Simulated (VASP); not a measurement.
Runs of VASP 6.6.1 on Cr. The structure is that of space group I4/mmm (No. 139), or close to it. The cells are those of the table. 

| cell | gap on the mesh (eV) | pressure (GPa) |
| --- | --- | --- |
| a = 2.645, b = 2.645, c = 2.916 Å, 2 atoms | none | (a) |
| a = 2.645, b = 2.645, c = 2.945 Å, 2 atoms | none | 27.5 |
| a = 2.983, b = 2.983, c = 2.713 Å, 2 atoms | none | -18.0 |
| a = 2.983, b = 2.983, c = 2.727 Å, 2 atoms | none | -19.1 |

Alike in all rows: task single point; level PBEsol; potentials or basis VASP PAW PBE potentials, release 64 (Cr_pv); no spin polarisation; k mesh 14 × 14 × 14; cutoff (eV) 520; smearing gaussian 0.1 eV.

Question: Fill in the values left out.

Answer: (a) 31.1.

Caveats: the PAW data sets were made with another functional, which shifts forces and pressure a little; the run has no spin polarisation.

A gap of «none» marks levels without a gap at the run's occupations.

Timing: 4 timed runs behind this (PBEsol single point; inputs of 2 atoms) took 33 to 51 s of wall time each, on one MPI rank of Intel Xeon 6975P-C (Granite Rapids) or Intel Xeon Platinum 8488C (Sapphire Rapids). The hosts were shared with other jobs, which can slow a run.
